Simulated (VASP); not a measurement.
Input of a VASP 6.6.1 run:

File INCAR:

```
PREC = Accurate
ENCUT = 500
EDIFF = 1E-7
ISMEAR = 0
SIGMA = 0.02
LREAL = False
LASPH = True
NELM = 120
ALGO = Normal
ISIF = 3
LWAVE = False
LCHARG = False
GGA = PE
IBRION = 2
NSW = 100
EDIFFG = -0.01
GGA_COMPAT = False
NELMIN = 4
```

File KPOINTS:

```
regular mesh
0
Gamma
  6 6 4
```

File POSCAR:

```
Bi2Se3
1.0
    4.1565451268      0.0000000000      0.0000000000
   -2.0782725634      3.5996736718      0.0000000000
    0.0000000000      0.0000000000     10.6417610316
Bi Se
2 3
Direct
    0.0000000000      0.0000000000      0.6651332010
    0.0000000000      0.0000000000      0.2850188377
    0.6666666667      0.3333333333      0.1385299536
    0.3333333333      0.6666666667      0.8148897244
    0.3333333333      0.6666666667      0.4714293234
```

Potentials or basis: VASP PAW PBE potentials, release 64 (Bi_d, Se).

Launch:

```sh
$ cat potpaw_PBE.64/Bi_d/POTCAR potpaw_PBE.64/Se/POTCAR > POTCAR
$ mpirun -np 1 vasp_std > vasp.out
```

Question: Predict the space group after relaxing (to 0.1 Å).

Answer: P3m1 (No. 156).

Question: What does it give for the band gap on the k mesh?

Answer: 0.82 eV (least direct gap 0.95 eV).

Question: Predict the relaxed volume.

Answer: 31.95 Å³/atom.

Question: Estimate the relaxed cell.

Answer: a = 4.133 Å, b = 4.133 Å, c = 10.796 Å, α = 90.00°, β = 90.00°, γ = 120.00°.

Step by step:
```tsv
step	energy change (eV)	largest force (eV/Å)	pressure (GPa)	volume (Å³)
1	0.0000	0.2232	0.41	159.22
2	-0.0069	0.0456	-0.36	161.08
3	-0.0069	0.0492	-0.29	160.92
4	-0.0098	0.0149	-0.10	160.11
5	-0.0101	0.0094	0.00	159.73
```

Caveat: spin-orbit coupling is left out, which moves the levels of the heavy elements; this functional lacks dispersion, which binds layers or chains, so the pressure and a relaxed spacing across them are unreliable. A k mesh can miss the band edges.

The PBE cell relaxation behind this (5 atoms in its input) took 11 min of wall time on one MPI rank of virtual AMD Turin. The host was shared with other jobs.
